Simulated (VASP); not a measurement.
# MgB2 (P6/mmm) in VASP: a series of runs

The runs below take MgB2 through relaxation of cell and atoms, with LDA.

Everything below comes from runs of VASP 6.6.1. Logs are shortened: lines on timing, memory, paths and dates and some standing lists are left out, and cuts for length are marked.

### 1 The cell of the first run

It takes space group P6/mmm (No. 191, hexagonal). Conventional cell: a = 2.991 Å, b = 2.991 Å, c = 3.359 Å, α = 90.00°, β = 90.00°, γ = 120.00°. Within 3.2 Å of Mg (site symmetry 6/mmm) lie 12 B at 2.41 Å and 6 Mg at 2.99 Å. Within 2.3 Å of B (site symmetry -6m2) lie 3 B at 1.73 Å.

### 2 Relaxation of cell and atoms, LDA, target pressure 15 GPa, at which the enthalpy is minimised

INCAR reads:

```
  PREC = Accurate
  ENCUT = 600
  EDIFF = 1E-6
  ISMEAR = 0
  SIGMA = 0.1
  LREAL = False
  LASPH = True
  NELM = 80
  ALGO = Normal
  ISIF = 3
  LWAVE = False
  LCHARG = False
  IBRION = 2
  NSW = 80
  EDIFFG = -0.003
  PSTRESS = 150.0
```

KPOINTS reads:

```
regular mesh
0
Gamma
  27 27 20
```

POSCAR reads:

```
MgB2
1.0
    2.9905557063      0.0000000000      0.0000000000
   -1.4952778532      2.5898972131      0.0000000000
    0.0000000000      0.0000000000      3.3594469346
Mg B
1 2
Direct
    0.0000000000      0.0000000000      0.0000000000
    0.3333333333      0.6666666667      0.5000000000
    0.6666666667      0.3333333333      0.5000000000
```

Potentials or basis: VASP PAW LDA potentials, release 64 (Mg, B).

Command:

```console
> cat potpaw_LDA.64/Mg/POTCAR potpaw_LDA.64/B/POTCAR > POTCAR
> mpirun -np 1 vasp_std > vasp.out
```

OUTCAR:

```text
PREC = Accurate
   ENCUT = 600
   EDIFF = 1E-6
   ISMEAR = 0
   LREAL = False
   LASPH = True
   NELM = 80
   ISIF = 3
   IBRION = 2
   NSW = 80
   EDIFFG = -0.003
   PSTRESS = 150.0

 ion  position               nearest neighbor table
   1  0.000  0.000  0.000-   2 2.41   3 2.41   2 2.41   3 2.41   3 2.41   3 2.41   2 2.41   2 2.41
                             3 2.41   3 2.41   2 2.41   2 2.41
   2  0.333  0.667  0.500-   3 1.73   3 1.73   3 1.73   1 2.41   1 2.41   1 2.41   1 2.41   1 2.41
                             1 2.41
   3  0.667  0.333  0.500-   2 1.73   2 1.73   2 1.73   1 2.41   1 2.41   1 2.41   1 2.41   1 2.41
                             1 2.41

  LATTYP: Found a hexagonal cell.
 ALAT       =     2.9905557063
 C/A-ratio  =     1.1233520672

  Lattice vectors:

 A1 = (   2.9905557063,   0.0000000000,   0.0000000000)
 A2 = (  -1.4952778532,   2.5898972131,   0.0000000000)
 A3 = (   0.0000000000,   0.0000000000,   3.3594469346)

Analysis of symmetry for initial positions (statically):
=====================================================================
 Subroutine PRICEL returns:
 Original cell was already a primitive cell.

 Routine SETGRP: Setting up the symmetry group for a
 hexagonal supercell.

 Subroutine GETGRP returns: Found 24 space group operations
 (whereof 24 operations were pure point group operations)
 out of a pool of 24 trial point group operations.

The static configuration has the point symmetry D_6h.

Analysis of symmetry for dynamics (positions and initial velocities):
=====================================================================
 Subroutine PRICEL returns:
 Original cell was already a primitive cell.

 Routine SETGRP: Setting up the symmetry group for a
 hexagonal supercell.

 Subroutine GETGRP returns: Found 24 space group operations
 (whereof 24 operations were pure point group operations)
 out of a pool of 24 trial point group operations.

The dynamic configuration has the point symmetry D_6h.

 Subroutine INISYM returns: Found 24 space group operations
 (whereof 24 operations are pure point group operations),
 and found     1 'primitive' translations

----------------------------------------------------------------------------------------

                                     Primitive cell

  volume of cell :      26.0197

  direct lattice vectors                    reciprocal lattice vectors
     2.990555706  0.000000000  0.000000000     0.334386013  0.193057855  0.000000000
    -1.495277853  2.589897213  0.000000000     0.000000000  0.386115710  0.000000000
     0.000000000  0.000000000  3.359446935     0.000000000  0.000000000  0.297668045

  length of vectors
     2.990555706  2.990555706  3.359446935     0.386115710  0.386115710  0.297668045

  position of ions in fractional coordinates (direct lattice)
     0.000000000  0.000000000  0.000000000
     0.333333333  0.666666667  0.500000000
     0.666666667  0.333333333  0.500000000

  ion indices of the primitive-cell ions
   primitive index   ion index
                 1           1
                 2           2
                 3           3

----------------------------------------------------------------------------------------

 KPOINTS: regular mesh

Automatic generation of k-mesh.
 Grid dimensions read from file:
 generate k-points for:   27   27   20

 Generating k-lattice:

  Cartesian coordinates                     Fractional coordinates (reciprocal lattice)
     0.012384667  0.007150291  0.000000000     0.037037037  0.000000000  0.000000000
     0.000000000  0.014300582  0.000000000     0.000000000  0.037037037  0.000000000
     0.000000000  0.000000000  0.014883402     0.000000000  0.000000000  0.050000000

  Length of vectors
     0.014300582  0.014300582  0.014883402

  Shift w.r.t. Gamma in fractional coordinates (k-lattice)
     0.000000000  0.000000000  0.000000000

 Subroutine IBZKPT returns following result:
 ===========================================

 Found    825 irreducible k-points:

 Following reciprocal coordinates:
            Coordinates               Weight
  0.000000  0.000000  0.000000      1.000000
  0.037037  0.000000  0.000000      6.000000
  0.074074  0.000000  0.000000      6.000000
  0.111111  0.000000  0.000000      6.000000
  0.148148 -0.000000  0.000000      6.000000
  0.185185  0.000000  0.000000      6.000000
[... 16 lines left out ...]
  0.333333  0.037037  0.000000     12.000000
  0.370370  0.037037  0.000000     12.000000
 [... further k-points ...]
   k-points           NKPTS =    825   k-points in BZ     NKDIM =    825   number of bands    NBANDS=      8
   number of dos      NEDOS =    301   number of ions     NIONS =      3
   total plane-waves  NPLWV =  16128
   dimension x,y,z NGX =    24 NGY =   24 NGZ =   28
   dimension x,y,z NGXF=    48 NGYF=   48 NGZF=   56
   ions per type =               1   2
   NGX,Y,Z   is equivalent  to a cutoff of  13.34, 13.34, 13.86 a.u.
   NGXF,Y,Z  is equivalent  to a cutoff of  26.68, 26.68, 27.71 a.u.
 SYSTEM =  unknown system
   PREC   = accura    normal or accurate (medium, high low for compatibility)
   ISTART =      0    job   : 0-new  1-cont  2-samecut
   ICHARG =      2    charge: 1-file 2-atom 10-const
   ISPIN  =      1    spin polarized calculation?
   LNONCOLLINEAR =      F non collinear calculations
   LSORBIT =      F    spin-orbit coupling
   LASPH  =      T    aspherical Exc in radial PAW
   ENCUT  =  600.0 eV  44.10 Ry    6.64 a.u.   5.97  5.97  6.71*2*pi/ulx,y,z
   NELM   =     80;   NELMIN=  2; NELMDL= -5     # of ELM steps
   EDIFF  = 0.1E-05   stopping-criterion for ELM
   LREAL  =      F    real-space projection
   EDIFFG = -.3E-02   stopping-criterion for IOM
   NSW    =     80    number of steps for IOM
   IBRION =      2    ionic relax: 0-MD 1-quasi-New 2-CG
   NFREE  =      1    steps in history (QN), initial steepest desc. (CG)
   ISIF   =      3    stress and relaxation
   ISYM   =      2    0-nonsym 1-usesym 2-fastsym
   POTIM  = 0.5000    time-step for ionic-motion
   TEBEG  =    0.0;   TEEND  =   0.0 temperature during run
   PSTRESS=  150.0 pullay stress
   NELECT =       8.0000    total number of electrons
   NUPDOWN=      -1.0000    fix difference up-down
   EMIN   =  10.00;   EMAX   =-10.00  energy-range for DOS
   EFERMI =   0.00;   METHOD = LEGACY
   ISMEAR =     0;   SIGMA  =   0.10  broadening in eV -4-tet -1-fermi 0-gaus
   EFERMI_NEDOS =   21; number of points for ismear=-14 and -15
   IALGO  =     38    algorithm
   IMIX   =      4    mixing-type and parameters
     AMIX     =   0.40;   BMIX     =  1.00
     AMIX_MAG =   1.60;   BMIX_MAG =  1.00
  volume/ion in A,a.u.               =       8.67        58.53
  Fermi-wavevector in a.u.,A,eV,Ry     =   1.104937  2.088028 16.611152  1.220885
  Thomas-Fermi vector in A             =   2.241417
   LORBIT       =      0    0 simple, 1 ext, 2 COOP (PROOUT), +10 PAW based schemes
   GGA     = CA    functional components
   LHFCALC =     F    Hartree Fock is set to
   AEXX    =    0.0000 exact exchange contribution
   IVDW    =     0    specifies the selected vdW correction
   LEPSILON=     F    determine dielectric tensor
   LRPA    =     F    only Hartree local field effects (RPA)
 conjugate gradient relaxation of ions
 non-spin polarized calculation
 Gauss-broadening in eV      SIGMA  =   0.10
  energy-cutoff  :      600.00
  volume of cell :       26.02
 maximum number of plane-waves:       892
 NGX is ok and might be reduce to    24
   NGX = 11   NGY = 11   NGZ = 13

--------------------------------------- Ionic step        1  -------------------------------------------

 number of electron       8.0000000 magnetization

 Free energy of the ion-electron system (eV)
  ---------------------------------------------------
  ext. energy  EPLUGINS =         0.00000000
  ---------------------------------------------------
  free energy    TOTEN  =       -17.24984447 eV

  energy without entropy =      -17.24635180  energy(sigma->0) =      -17.24809813

------------------------ aborting loop because EDIFF is reached ----------------------------------------

  FORCE on cell =-STRESS in cart. coord.  units (eV):
  Direction    XX          YY          ZZ          XY          YZ          ZX
  --------------------------------------------------------------------------------------
  -------------------------------------------------------------------------------------
  Total        1.5305132      1.5305132      1.5185996     -0.0000000      0.0000000      0.0000000
  in kB       94.2422061     94.2422061     93.5086197     -0.0000000      0.0000000      0.0000000
  external PRESSURE =     -56.0023227 kB  Pullay stress =     150.0000000 kB

 VOLUME and BASIS-vectors are now :
 -----------------------------------------------------------------------------
  energy-cutoff  :      600.00
  volume of cell :       26.02
      direct lattice vectors                 reciprocal lattice vectors
     2.990555706  0.000000000  0.000000000     0.334386013  0.193057855  0.000000000
    -1.495277853  2.589897213  0.000000000     0.000000000  0.386115710  0.000000000
     0.000000000  0.000000000  3.359446935     0.000000000  0.000000000  0.297668045
[... 126 lines left out ...]
  FREE ENERGIE OF THE ION-ELECTRON SYSTEM (eV)
  ---------------------------------------------------
  free  energy   TOTEN  =       -17.1963792520 eV

  energy  without entropy=      -17.1929102244  energy(sigma->0) =      -17.19464474

  enthalpy is  TOTEN    =       -14.8265499626 eV   P V=        2.3698292894

--------------------------------------- Ionic step        5  -------------------------------------------

 number of electron       8.0000000 magnetization

 Free energy of the ion-electron system (eV)
  ---------------------------------------------------
  ext. energy  EPLUGINS =         0.00000000
  ---------------------------------------------------
  free energy    TOTEN  =       -17.19553997 eV

  energy without entropy =      -17.19207338  energy(sigma->0) =      -17.19380668

 E-fermi :   6.2159     XC(G=0): -11.6597

 val. band max:        6.2124213970   @ k =   0.3333   0.2593   0.1500
 cond. band min:       6.2240580385   @ k =   0.3704   0.1852   0.3000
 fundamental gap:      0.0116366415
 Fermi energy:         6.2159048557

 k-point     1 :       0.0000    0.0000    0.0000
  band No.  band energies     occupation
      1      -6.8698      2.00000
      2       3.2997      2.00000
      3       6.5638      0.00000
      4       6.5638      0.00000
      5       8.6162      0.00000
      6      12.8851      0.00000
      7      12.8851      0.00000
      8      15.5981      0.00000

 k-point     2 :       0.0370    0.0000    0.0000
  band No.  band energies     occupation
      1      -6.8444      2.00000
      2       3.3240      2.00000
      3       6.4325      0.00219
      4       6.4976      0.00007
      5       8.6314      0.00000
      6      12.8980      0.00000
      7      13.0039      0.00000
      8      15.6341      0.00000
[... 221 lines left out ...]
 k-point    23 :       0.3333    0.0370    0.0000
  band No.  band energies     occupation
      1      -4.5999      2.00000
      2       0.4793      2.00000
      3       4.0804      2.00000
      4       5.4013      2.00000
      5      10.1012      0.00000
      6      11.6249      0.00000
      7      12.2772      0.00000
      8      15.8269      0.00000

 k-point    24 :       0.3704    0.0370    0.0000
  band No.  band energies     occupation
      1      -4.1142      2.00000
      2      -0.2749      2.00000
      3       3.9146      2.00000
      4       5.8000      2.00000
      5      10.2611      0.00000
      6      10.9381      0.00000
      7      12.3213      0.00000
      8      15.5038      0.00000

 [... further k-points ...]
[... 5 lines left out ...]
  --------------------------------------------------------------------------------------
  -------------------------------------------------------------------------------------
  Total        2.3640413      2.3640413      2.3739484     -0.0000000      0.0000000     -0.0000000
  in kB      149.6888908    149.6888908    150.3161989     -0.0000000      0.0000000     -0.0000000
  external PRESSURE =      -0.1020065 kB  Pullay stress =     150.0000000 kB

 VOLUME and BASIS-vectors are now :
 -----------------------------------------------------------------------------
  energy-cutoff  :      600.00
  volume of cell :       25.30
      direct lattice vectors                 reciprocal lattice vectors
     2.969147702 -0.000000000 -0.000000000     0.336796987  0.194449831 -0.000000000
    -1.484573851  2.571357338  0.000000000     0.000000000  0.388899662 -0.000000000
     0.000000000  0.000000000  3.314223876    -0.000000000 -0.000000000  0.301729768

 POSITION                                       TOTAL-FORCE (eV/Angst)
 -----------------------------------------------------------------------------------
     -1.48457      2.57136      0.00000         0.000000      0.000000      0.000000
     -0.00000      1.71424      1.65711        -0.000000     -0.000000      0.000000
      1.48457      0.85712      1.65711        -0.000000      0.000000     -0.000000
 -----------------------------------------------------------------------------------
    total drift:                                0.000000     -0.000000      0.000000

  FREE ENERGIE OF THE ION-ELECTRON SYSTEM (eV)
  ---------------------------------------------------
  free  energy   TOTEN  =       -17.1955399727 eV

  energy  without entropy=      -17.1920733802  energy(sigma->0) =      -17.19380668

  enthalpy is  TOTEN    =       -14.8265852794 eV   P V=        2.3689546933

 reached required accuracy - stopping structural energy minimisation
```

Run time: 6.8 min. Hardware: 1 thread of Oxide Virtual Turin-like, shared host; peak memory 0.34 GiB.

Results:

```yaml
Free_energy: -17.1955 eV
Relaxed_volume: 8.43 Å³/atom
Relaxed_cell: a = 2.969 Å, b = 2.969 Å, c = 3.314 Å, α = 90.00°, β = 90.00°, γ = 120.00°
Space_group_after_relaxing_to_0.05_Å: P6/mmm (No. 191)
Energy_change_on_relaxing_the_enthalpy_is_what_falls: +18.1 meV/atom
Ionic_steps: 5
Pressure_after_relaxing: 15.0 GPa
Band_gap_on_the_k_mesh: zero (band 4 reaches 8.28 eV, above the bottom of band 5 at 3.95 eV)
```

The path:
```csv
step,energy change (eV),largest force (eV/Å),pressure (GPa),volume (Å³)
1,0.0000,0.0000,9.40,26.02
2,0.0986,0.0000,19.00,24.89
3,0.0517,0.0000,15.00,25.34
4,0.0535,0.0000,14.98,25.31
5,0.0543,0.0000,14.99,25.30
```

Final structure:
```
Mg B
1.0
     2.96915    0.00000    0.00000
    -1.48457    2.57136    0.00000
     0.00000    0.00000    3.31422
Mg B
1 2
Direct
  0.00000 0.00000 0.00000
  0.33333 0.66667 0.50000
  0.66667 0.33333 0.50000
```

Levels at points of the mesh, in eV from the Fermi level:
```tsv
k point	band 2	band 3	band 4	band 5	band 6	band 7
(0.00, 0.00, 0.00)	-2.92	0.35	0.35	2.40	6.67	6.67
(0.00, 0.00, 0.50)	-8.01	0.84	0.84	6.97	6.97	8.49
```

Caveat: the cell is relaxed towards a set pressure, so the enthalpy falls and the energy may rise.

### 3 Relaxation of cell and atoms, LDA, target pressure 10 GPa, at which the enthalpy is minimised

This run uses another cell than the first one, of 8.91 Å³/atom, 1.028 times its volume.

INCAR reads:

```
PREC = Accurate
ENCUT = 600
EDIFF = 1E-6
ISMEAR = 0
SIGMA = 0.1
LREAL = False
LASPH = True
NELM = 80
ALGO = Normal
ISIF = 3
LWAVE = False
LCHARG = False
IBRION = 2
NSW = 80
EDIFFG = -0.003
PSTRESS = 100.0
```

KPOINTS reads:

```
Automatic mesh
0
Gamma
  27 27 20
```

POSCAR reads:

```
MgB2
1.0
    3.0123533358      0.0000000000      0.0000000000
   -1.5061766679      2.6087745140      0.0000000000
    0.0000000000      0.0000000000      3.4029892315
Mg B
1 2
Direct
    0.0000000000      0.0000000000      0.0000000000
    0.3333333333      0.6666666667      0.5000000000
    0.6666666667      0.3333333333      0.5000000000
```

Potentials or basis: VASP PAW LDA potentials, release 64 (Mg, B).

Command:

```console
> cat potpaw_LDA.64/Mg/POTCAR potpaw_LDA.64/B/POTCAR > POTCAR
> mpirun -np 1 vasp_std > vasp.out
```

Run time: 8.5 min. Hardware: 1 thread of Oxide Virtual Turin-like, shared host; peak memory 0.34 GiB.

The run converged. Its results:

```yaml
Free_energy: -17.2453 eV
Relaxed_volume: 8.65 Å³/atom
Relaxed_cell: a = 2.988 Å, b = 2.988 Å, c = 3.354 Å, α = 90.00°, β = 90.00°, γ = 120.00°
Space_group_after_relaxing_to_0.05_Å: P6/mmm (No. 191)
Energy_change_on_relaxing_the_enthalpy_is_what_falls: +11.9 meV/atom
Ionic_steps: 5
Pressure_after_relaxing: 10.0 GPa
Band_gap_on_the_k_mesh: zero (band 4 reaches 8.03 eV, above the bottom of band 5 at 3.82 eV)
```

The path:
```csv
step,energy change (eV),largest force (eV/Å),pressure (GPa),volume (Å³)
1,0.0000,0.0000,4.40,26.74
2,0.0650,0.0000,13.43,25.55
3,0.0340,0.0000,9.99,25.98
4,0.0352,0.0000,10.00,25.95
5,0.0358,0.0000,10.00,25.94
```

Final structure:
```
Mg B
1.0
     2.98828    0.00000    0.00000
    -1.49414    2.58793    0.00000
     0.00000    0.00000    3.35415
Mg B
1 2
Direct
  0.00000 0.00000 0.00000
  0.33333 0.66667 0.50000
  0.66667 0.33333 0.50000
```

Levels at points of the mesh, in eV from the Fermi level:
```
           k point  band 2  band 3  band 4  band 5  band 6  band 7
(0.00, 0.00, 0.00)   -2.94    0.36    0.36    2.24    6.61    6.61
(0.00, 0.00, 0.50)   -7.90    0.83    0.83    6.92    6.92    8.40
```

Caveat: the cell is relaxed towards a set pressure, so the enthalpy falls and the energy may rise.
